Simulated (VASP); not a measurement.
Crystal: KTlCr2F6.

```
F K Cr Tl
1.0
     0.00000    4.11123    4.11123
     4.11123    0.00000    4.11123
     4.11123    4.11123    0.00000
F K Cr Tl
6 1 2 1
Cartesian
  1.9323 4.1112 4.1112
  4.1112 1.9323 4.1112
  6.2902 4.1112 4.1112
  4.1112 6.2902 4.1112
  4.1112 4.1112 1.9323
  4.1112 4.1112 6.2902
  4.1112 4.1112 4.1112
  2.0556 2.0556 2.0556
  6.1668 6.1668 6.1668
  0.0000 0.0000 0.0000
```

Base run:

| Property | Result |
| --- | --- |
| Program | VASP 6.6.1 |
| Functional | r2SCAN |
| Dispersion | D3(BJ) |
| Potentials or basis | VASP PAW PBE potentials, release 64 (F, K_sv, Cr_pv, Tl_d) |
| Cutoff | 520 eV |
| k mesh | 4 × 4 × 4 |
| Occupations | fermi-dirac, width 0.0699 eV |
| Spin | no spin polarisation |

Its results: band gap on the k mesh zero (band 44 reaches 5.03 eV, above the bottom of band 45 at 4.89 eV); pressure 34.0 GPa; largest force 3.848 eV/Å.

The run is repeated on the same cell with these changes: dispersion from D3(BJ) to none; further incar settings from ALGO = Normal; EDIFF = 1e-07; NBANDS = 55 to ALGO = Normal; EDIFF = 1e-06; NBANDS = 55. What comes out?

Band gap on the k mesh zero (band 44 reaches 5.03 eV, above the bottom of band 45 at 4.89 eV); pressure 35.0 GPa; largest force 3.848 eV/Å.

Caveats: the PAW data sets were made with another functional, which shifts forces and pressure a little; spin-orbit coupling is left out, which moves the levels of the heavy elements; the run has no spin polarisation; semilocal functionals often make such compounds metallic where correlation or magnetic order opens a gap, which also shifts bond lengths; three body term missing (some runs); pairwise dispersion overbinds metals, which lowers pressure and volume (some runs).

Wall-clock times with 10 atoms in the input: r2SCAN+D3(BJ) single point, 13 min; r2SCAN single point, 13 min. They ran on one MPI rank of AMD EPYC 7R43 (Zen 3). Launch command: `mpirun -np 1 vasp_std > vasp.out`. The times give a sense of scale, and aren't a controlled comparison. The hosts were shared, so the times are rough.
